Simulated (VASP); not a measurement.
Ni:

```xyz
2
Lattice="0.0000 -1.7619 1.7619 0.0000 1.7619 1.7619 -3.5239 0.0000 0.0000" Properties=species:S:1:pos:R:3 pbc="T T T"
Ni    0.0000    0.0000    0.0000
Ni   -1.7619    0.0000    1.7619
```

Base run:

```yaml
Program: VASP 6.6.1
Functional: LDA
Potentials_or_basis: VASP PAW LDA potentials, release 64 (Ni)
Cutoff: 520 eV
k_mesh: 12 × 12 × 9
Occupations: fermi-dirac, width 0.1 eV
Spin: no spin polarisation
Hubbard_terms: Ni d U = 2.0 eV
```

Its results: band gap on the k mesh zero (bands 10 and 11 overlap by 0.72 eV); pressure -22.7 GPa.

Task: The run is repeated on the same cell with these changes: hubbard terms from Ni d U = 2.0 eV to none. What comes out?

Result: Band gap on the k mesh zero (bands 10 and 11 overlap by 0.63 eV); pressure -18.2 GPa.

Caveats: the cell stands under tension; the run has no spin polarisation; U without spin polarisation on a metal has little footing (at least some runs); the U is typed as a test and isn't derived for this compound (at least some runs).

Wall-clock times with 2 atoms in the input: LDA+U single point, 70 s; LDA single point, 71 s. They ran on one MPI rank of Intel Xeon 8259CL. Launch command: `mpirun -np 1 vasp_std > vasp.out`. Each time covers all that its run computed. The hosts were shared, so the times are rough.
